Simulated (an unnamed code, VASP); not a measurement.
**CaHfS2: VASP beside the unnamed code**

```
CELL_PARAMETERS angstrom
3.77834 0.00000 0.00000
0.00000 3.77834 0.00000
0.00000 0.00000 6.61383
ATOMIC_POSITIONS crystal
Ca 0.50000 0.50000 0.50000
Hf 0.00000 0.00000 0.50000
S 0.50000 0.50000 0.80210
S 0.50000 0.50000 0.19790
```

Alike in both runs: task relaxation of cell and atoms; functional PBE; k mesh 4 × 4 × 4; occupations gaussian, width 0.1 eV; no spin polarisation.

|  | VASP | unnamed code |
| --- | --- | --- |
| version | VASP 6.6.1 | unnamed code |
| potentials or method | VASP PAW PBE potentials, release 64 (Ca_sv, Hf_pv, S), cutoff 600 eV | scalar-relativistic, plane waves, PAW |
| valence electrons in the cell | 32 | 48 |

The unnamed code gave:

```
gap on the k mesh at the Fermi level, each at its own relaxed structure (eV) : none
relaxed volume (Å³/atom)                                                     : 34.09
relaxed cell length with the largest relative difference (Å)                 : 4.397
```

What did VASP give for the same quantities?

gap on the k mesh at the Fermi level, each at its own relaxed structure (eV): none; relaxed volume (Å³/atom): 33.92; relaxed cell length with the largest relative difference (Å): 4.387.

A gap of «none» marks a metal or a gap that the smearing closes. VASP's potentials hold 32 valence electrons a cell and the unnamed code's 48, so a difference there can come from the potentials and not from the codes.

The k mesh is coarse, so the values compare programs but aren't converged. Neither program's run includes spin-orbit coupling. Noted on VASP's run: the volume moved by over 15 %.

How long it took:

- unnamed code: 48 s of wall time on 1 thread of an Intel Xeon Platinum 8375C (Ice Lake), started by `dft run input.yaml --threads 1 --pin off --max-ram 2048MiB --backend cpu --events-out ev --progress --plain --runs-dir out`.

Each time is that of a single run on a shared host, so it is rough. The unnamed code's time covers its whole relaxation, of 11 steps. The unnamed code was a development build. These times show the scale of the cost.
